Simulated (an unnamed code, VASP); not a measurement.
Br: VASP beside the unnamed code

```
CELL_PARAMETERS angstrom
4.58865 -6.97206 0.00000
4.58865 6.97206 0.00000
0.00000 0.00000 3.92571
ATOMIC_POSITIONS crystal
Br 0.16344 0.33649 0.50000
Br 0.83656 0.66351 0.50000
Br 0.33649 0.16344 0.50000
Br 0.66351 0.83656 0.50000
Br 0.00000 0.50000 0.00000
Br 0.50000 0.00000 0.00000
```

Alike in both runs: functional PBE; k mesh 4 × 4 × 6; occupations gaussian, width 0.1 eV; no spin polarisation.

The unnamed code relaxed the structure, and its values are those at the end. VASP's run is a single point on that final structure, the one shown.

|  | VASP | unnamed code |
| --- | --- | --- |
| version | VASP 6.6.1 | unnamed code |
| potentials or method | VASP PAW PBE potentials, release 64 (Br) | scalar-relativistic, plane waves, PAW |
| plane-wave cutoff (eV) | 520 | 420 |
| valence electrons in the cell | 42 | 42 |

|  | VASP | unnamed code | unnamed code less VASP |
| --- | --- | --- | --- |
| gap on the k mesh at the Fermi level (eV) | none | none | - |
| pressure (GPa) | 0.0 | 0.0 | 0.00 |

A gap of «none» marks a metal or a gap that the smearing closes.

Cost of the runs:

|  | VASP | unnamed code |
| --- | --- | --- |
| wall time | not given | 167 s |
| run on | 1 core | 1 thread |
| processor | virtual AMD Turin | Arm Neoverse V2 |
| launch command | `mpirun -np 1 vasp_std > vasp.out` | `dft run input.yaml --threads 1 --pin off --max-ram 2560MiB --backend cpu --events-out ev --progress --plain --runs-dir out` |

Each run was timed once on a shared host, so it is rough. The unnamed code's time covers its whole relaxation, of 28 steps. The unnamed code was a development build. These times show the scale of the cost.
